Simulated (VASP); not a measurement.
Input of a VASP 6.6.1 run:

Contents of INCAR:

```
PREC     = Accurate       # precision mode
ENCUT    = 520            # plane-wave cutoff, eV
EDIFF    = 1E-7           # SCF threshold, eV
ISMEAR   = -1             # smearing method
SIGMA    = 0.05           # smearing width, eV
LREAL    = False          # projectors in reciprocal space
LASPH    = True           # aspherical terms in the spheres
NELM     = 150            # most SCF steps
ALGO     = Normal         # electronic algorithm
ISIF     = 2              # what is computed and relaxed
LWAVE    = False          # write WAVECAR
LCHARG   = True           # write CHGCAR
ISPIN    = 2              # spin polarisation
MAGMOM   = 1 1            # initial moments
LORBIT   = 11             # projections on sites
LMAXMIX  = 4              # l up to which the mixer works
GGA      = PE             # functional
LELF     = True           # ELF
LVHAR    = True         
NBANDS   = 24             # bands
```

File KPOINTS:

```
Automatic mesh
0
Gamma
  21 21 10
```

Contents of POSCAR:

```
Nb
1.0
    2.9085067253      0.0000000000      0.0000000000
   -1.4542533627      2.5188407112      0.0000000000
    0.0000000000      0.0000000000      5.3040665139
Nb
2
Direct
    0.3333333333      0.6666666667      0.2500000000
    0.6666666667      0.3333333333      0.7500000000
```

Potentials or basis: VASP PAW PBE potentials, release 64 (Nb_sv).

Launch:

```console
$ cat potpaw_PBE.64/Nb_sv/POTCAR > POTCAR
$ mpirun -np 1 vasp_std > vasp.out
```

**Question.** What does it give for the band gap on the k mesh?

**Answer.** Zero (filled and empty bands overlap).

**Question.** What does it give for the pressure?

**Answer.** -6.3 GPa.

Stress tensor (GPa, compression positive):
```
-6.51  0.00  0.00
 0.00 -6.51  0.00
 0.00  0.00 -5.79
```

Caveat: the cell stands under tension.

Time and hardware: the PBE single point behind this (2 atoms in its input) took 7.8 min on one MPI rank of Intel Xeon Platinum 8375C (Ice Lake). The host was shared, so the time is rough.
